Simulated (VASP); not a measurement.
# TaN (P-6m2) in VASP: further runs

TaN is run at these levels: LDA+U; tasks: single point.

Everything below comes from runs of VASP 6.6.1. Logs are shortened: lines on timing, memory, paths and dates and some standing lists are left out, and cuts for length are marked.

**1. The cell of the first run**

It takes space group P-6m2 (No. 187, hexagonal). The conventional cell has a = 2.938 Å, b = 2.938 Å, c = 2.883 Å, α = 90.00°, β = 90.00°, γ = 120.00°. Within 3.0 Å of Ta (site symmetry -6m2) lie 6 N at 2.23 Å and 8 Ta at 2.88 to 2.94 Å. Within 3.0 Å of N (site symmetry -6m2) lie 6 Ta at 2.23 Å and 8 N at 2.88 to 2.94 Å.

**2. Single point, LDA+U, collinear spin**

Contents of INCAR:

```
ALGO = Normal
EDIFF = 1E-6
ENCUT = 600
GGA_COMPAT = False
ISIF = 2
ISMEAR = 0
ISPIN = 2
LASPH = True
LCHARG = False
LDAU = True
LDAUJ = 0.9 0
LDAUL = 2 -1
LDAUPRINT = 1
LDAUTYPE = 1
LDAUU = 2 0
LMAXMIX = 4
LORBIT = 11
LREAL = False
LWAVE = False
MAGMOM = 2 0
NBANDS = 19
NELM = 200
PREC = Accurate
SIGMA = 0.05
```

Contents of KPOINTS:

```
k-points
0
Gamma
  7 7 7
```

Contents of POSCAR:

```
TaN
1.0
    2.9380011100      0.0000000000      0.0000000000
   -1.4690005500      2.5443836000      0.0000000000
    0.0000000000      0.0000000000      2.8830022100
Ta N
1 1
Direct
    0.3333333333      0.6666666667      0.5000000000
    0.0000000000      0.0000000000      0.0000000000
```

Potentials or basis: VASP PAW LDA potentials, release 64 (Ta_pv, N).

On the command line:

```sh
cat potpaw_LDA.64/Ta_pv/POTCAR potpaw_LDA.64/N/POTCAR > POTCAR
mpirun -np 1 vasp_std > vasp.out
```

OUTCAR:

```text
EDIFF = 1E-6
   ENCUT = 600
   ISIF = 2
   ISMEAR = 0
   ISPIN = 2
   LASPH = True
   LORBIT = 11
   LREAL = False
   NELM = 200
   PREC = Accurate

 ion  position               nearest neighbor table
   1  0.333  0.667  0.500-   2 2.23   2 2.23   2 2.23   2 2.23   2 2.23   2 2.23
   2  0.000  0.000  0.000-   1 2.23   1 2.23   1 2.23   1 2.23   1 2.23   1 2.23

  LATTYP: Found a hexagonal cell.
 ALAT       =     2.9380011100
 C/A-ratio  =     0.9812801636

  Lattice vectors:

 A1 = (   2.9380011100,   0.0000000000,   0.0000000000)
 A2 = (  -1.4690005500,   2.5443836000,   0.0000000000)
 A3 = (   0.0000000000,   0.0000000000,   2.8830022100)

Analysis of symmetry for initial positions (statically):
=====================================================================
 Subroutine PRICEL returns:
 Original cell was already a primitive cell.

 Routine SETGRP: Setting up the symmetry group for a
 hexagonal supercell.

 Subroutine GETGRP returns: Found 12 space group operations
 (whereof 12 operations were pure point group operations)
 out of a pool of 24 trial point group operations.

The static configuration has the point symmetry D_3h.

Analysis of symmetry for dynamics (positions and initial velocities):
=====================================================================
 Subroutine PRICEL returns:
 Original cell was already a primitive cell.

 Routine SETGRP: Setting up the symmetry group for a
 hexagonal supercell.

 Subroutine GETGRP returns: Found 12 space group operations
 (whereof 12 operations were pure point group operations)
 out of a pool of 24 trial point group operations.

The dynamic configuration has the point symmetry D_3h.

Analysis of structural, dynamic, and magnetic symmetry:
[... 176 lines left out ...]
 occupancies and eigenvectors

  o =  0.1938  v =  0.0000  0.0000  0.0000  0.0000  0.0000  0.0000 -0.5330 -0.0000  0.8461  0.0000      0.0000  0.0000  0.0000  0.0000  0.0000  0.0000  0.0000  0.0000  0.0000  0.0000
  o =  0.1938  v =  0.0000  0.0000  0.0000  0.0000  0.0000 -0.0000  0.8461  0.0000  0.5330  0.0000      0.0000  0.0000  0.0000  0.0000  0.0000  0.0000  0.0000  0.0000  0.0000  0.0000
  o =  0.1938  v =  0.0000 -0.5330  0.0000  0.8461  0.0000  0.0000  0.0000  0.0000  0.0000  0.0000      0.0000  0.0000  0.0000  0.0000  0.0000  0.0000  0.0000  0.0000  0.0000  0.0000
  o =  0.1938  v = -0.0000  0.8461 -0.0000  0.5330  0.0000  0.0000  0.0000  0.0000  0.0000  0.0000      0.0000  0.0000  0.0000  0.0000  0.0000  0.0000  0.0000  0.0000  0.0000  0.0000
  o =  0.2683  v =  0.0000  0.0000  0.0000  0.0000  0.0000 -0.0020  0.0000  0.0000  0.0000 -1.0000      0.0000  0.0000  0.0000  0.0000  0.0000  0.0000  0.0000  0.0000  0.0000  0.0000
  o =  0.2683  v =  0.0000  0.0000  0.0000  0.0000  0.0000 -1.0000 -0.0000 -0.0000  0.0000  0.0020      0.0000  0.0000  0.0000  0.0000  0.0000  0.0000  0.0000  0.0000  0.0000  0.0000
  o =  0.2683  v = -0.0023  0.0000  0.0000  0.0000 -1.0000  0.0000  0.0000  0.0000  0.0000  0.0000      0.0000  0.0000  0.0000  0.0000  0.0000  0.0000  0.0000  0.0000  0.0000  0.0000
  o =  0.2683  v = -1.0000 -0.0000 -0.0000  0.0000  0.0023  0.0000  0.0000  0.0000  0.0000  0.0000      0.0000  0.0000  0.0000  0.0000  0.0000  0.0000  0.0000  0.0000  0.0000  0.0000
  o =  0.3103  v =  0.0000  0.0000  0.0000  0.0000  0.0000 -0.0000 -0.0000  1.0000 -0.0000  0.0000      0.0000  0.0000  0.0000  0.0000  0.0000  0.0000  0.0000  0.0000  0.0000  0.0000
  o =  0.3104  v = -0.0000  0.0000  1.0000 -0.0000  0.0000  0.0000  0.0000  0.0000  0.0000  0.0000      0.0000  0.0000  0.0000  0.0000  0.0000  0.0000  0.0000  0.0000  0.0000  0.0000

 number of electron      16.0000001 magnetization       0.0000086

 Free energy of the ion-electron system (eV)
  ---------------------------------------------------
  ext. energy  EPLUGINS =         0.00000000
  ---------------------------------------------------
  free energy    TOTEN  =       -23.67996968 eV

  energy without entropy =      -23.67996432  energy(sigma->0) =      -23.67996700

 E-fermi :   8.3300     XC(G=0): -13.5854

 val. band max:        8.2206856642   @ k =   0.0000   0.0000   0.4286
 cond. band min:       8.4317888798   @ k =   0.0000   0.0000   0.2857
 fundamental gap:      0.2111032156
 Fermi energy:         8.3299902828

 spin component 1

 k-point     1 :       0.0000    0.0000    0.0000
  band No.  band energies     occupation
      1     -26.6134      1.00000
      2     -26.3484      1.00000
      3     -26.3484      1.00000
      4      -9.3786      1.00000
      5       3.6875      1.00000
      6       3.6875      1.00000
[... 1049 lines left out ...]
     18      26.3996      0.00000
     19      31.3084      0.00000

 [... further k-points ...]

------------------------ aborting loop because EDIFF is reached ----------------------------------------

  FORCE on cell =-STRESS in cart. coord.  units (eV):
  Direction    XX          YY          ZZ          XY          YZ          ZX
  --------------------------------------------------------------------------------------
  -------------------------------------------------------------------------------------
  Total       -0.7742664     -0.7742664     -1.0575171     -0.0000000     -0.0000000     -0.0000000
  in kB      -57.5600932    -57.5600933    -78.6173617     -0.0000001     -0.0000000     -0.0000000
  external PRESSURE =     -64.5791827 kB  Pullay stress =       0.0000000 kB

 VOLUME and BASIS-vectors are now :
 -----------------------------------------------------------------------------
  energy-cutoff  :      600.00
  volume of cell :       21.55
      direct lattice vectors                 reciprocal lattice vectors
     2.938001110  0.000000000  0.000000000     0.340367468  0.196511249  0.000000000
    -1.469000550  2.544383600  0.000000000     0.000000000  0.393022499  0.000000000
     0.000000000  0.000000000  2.883002210     0.000000000  0.000000000  0.346860643

 POSITION                                       TOTAL-FORCE (eV/Angst)
 -----------------------------------------------------------------------------------
      0.00000      1.69626      1.44150        -0.000000     -0.000000      0.000000
      0.00000      0.00000      0.00000         0.000000      0.000000      0.000000
 -----------------------------------------------------------------------------------
    total drift:                               -0.000000      0.000000     -0.000000

  FREE ENERGIE OF THE ION-ELECTRON SYSTEM (eV)
  ---------------------------------------------------
  free  energy   TOTEN  =       -23.6799696796 eV

  energy  without entropy=      -23.6799643213  energy(sigma->0) =      -23.67996700

 total charge

# of ion       s       p       d       tot
------------------------------------------
    1        0.308   6.269   2.417   8.995
    2        1.212   2.481   0.000   3.693
--------------------------------------------------
tot          1.520   8.750   2.417  12.687

 magnetization (x)

# of ion       s       p       d       tot
------------------------------------------
    1        0.000  -0.000   0.000   0.000
    2       -0.000  -0.000   0.000  -0.000
--------------------------------------------------
tot         -0.000  -0.000   0.000  -0.000
```

OSZICAR:

```text
N       E                     dE             d eps       ncg     rms          rms(c)
DAV:   1     0.108437775427E+03    0.10844E+03   -0.92945E+03  2432   0.100E+03
DAV:   2    -0.223328731386E+02   -0.13077E+03   -0.12235E+03  2764   0.286E+02
DAV:   3    -0.259283721017E+02   -0.35955E+01   -0.35558E+01  2960   0.417E+01
DAV:   4    -0.259394817961E+02   -0.11110E-01   -0.11106E-01  2646   0.252E+00
DAV:   5    -0.259395080716E+02   -0.26275E-04   -0.26275E-04  2660   0.125E-01    0.245E+01
DAV:   6    -0.238351961336E+02    0.21043E+01   -0.24594E+00  2567   0.190E+01    0.102E+01
DAV:   7    -0.237296879846E+02    0.10551E+00   -0.30959E-01  2501   0.440E+00    0.688E+00
DAV:   8    -0.237059577840E+02    0.23730E-01   -0.98922E-02  2570   0.251E+00    0.155E+00
DAV:   9    -0.236810639597E+02    0.24894E-01   -0.30174E-03  2579   0.472E-01    0.327E-01
DAV:  10    -0.236803108271E+02    0.75313E-03   -0.12857E-03  2615   0.285E-01    0.181E-01
DAV:  11    -0.236804436648E+02   -0.13284E-03   -0.18104E-04  2549   0.139E-01    0.120E-01
DAV:  12    -0.236799745608E+02    0.46910E-03   -0.24673E-05  2549   0.590E-02    0.172E-02
DAV:  13    -0.236799700360E+02    0.45248E-05   -0.19055E-06  2269   0.134E-02    0.122E-02
DAV:  14    -0.236799696796E+02    0.35640E-06   -0.32489E-07  1285   0.541E-03
   1 F= -.23679970E+02 E0= -.23679967E+02  d E =-.535835E-05  mag=    -0.0000
```

Wall time 27 s (1 thread of Intel Xeon 8481C, shared host); peak memory 0.15 GiB.

Results:

* Free energy: -23.6800 eV
* Pressure: -6.5 GPa
* Band gap on the k mesh: zero (filled and empty bands overlap)
* Net moment: 0.00 μB per cell
* Valence electrons inside the program's atomic spheres: Ta 8.99; N 3.69

Eigenvalues of the final occupation matrices:
```
    site  spin  trace               eigenvalues
site 1 d     1   1.23  0.19 0.19 0.27 0.27 0.31
site 1 d     2   1.23  0.19 0.19 0.27 0.27 0.31
```

Caveat: the cell stands under tension; spin-orbit coupling is left out, which moves the levels of the heavy elements.

**3. Single point, LDA+U, collinear spin, ferromagnetic start**

Contents of INCAR:

```
PREC = Accurate
ENCUT = 600
EDIFF = 1E-6
ISMEAR = 0
SIGMA = 0.05
LREAL = F
LASPH = T
NELM = 200
ALGO = Normal
ISIF = 2
LWAVE = F
LCHARG = T
ISPIN = 2
MAGMOM = 0.99 0.31
LORBIT = 11
NUPDOWN = 2.2
LMAXMIX = 4
LDAU = T
LDAUTYPE = 1
LDAUL = 2 -1
LDAUU = 2 0
LDAUJ = 0.9 0
LDAUPRINT = 1
GGA = CA
LELF = T
LVHAR = T
NBANDS = 19
GGA_COMPAT = F
```

Contents of KPOINTS:

```
regular mesh
0
Gamma
  7 7 7
```

POSCAR is that of step 2.

Potentials or basis: VASP PAW LDA potentials, release 64 (Ta_pv, N).

On the command line:

```sh
cat potpaw_LDA.64/Ta_pv/POTCAR potpaw_LDA.64/N/POTCAR > POTCAR
mpirun -np 1 vasp_std > vasp.out
```

It took 12 s on 1 thread of Intel Xeon 8481C, shared host; peak memory 0.15 GiB.

It converged, with:

| Property | Result |
| --- | --- |
| Free energy | -20.0917 eV |
| Pressure | 25.4 GPa |
| Net moment | 2.20 μB per cell |
| Site moments | Ta +1.43; N +0.20 μB |
| Valence electrons inside the program's atomic spheres | Ta 9.06; N 3.70 |

Stress tensor (GPa, compression positive):
```
25.68  0.00  0.00
 0.00 25.68  0.00
 0.00  0.00 24.69
```

Eigenvalues of the final occupation matrices:
```
    site  spin  trace               eigenvalues
site 1 d     1   1.97  0.29 0.29 0.45 0.45 0.48
site 1 d     2   0.61  0.08 0.10 0.10 0.17 0.17
```

Caveat: the cell stands under pressure; spin-orbit coupling is left out, which moves the levels of the heavy elements; the total moment is fixed, so each spin has its own Fermi level and the state may be an excited one.

The gap in the log of VASP goes by the Fermi energy; the results here count the filled bands.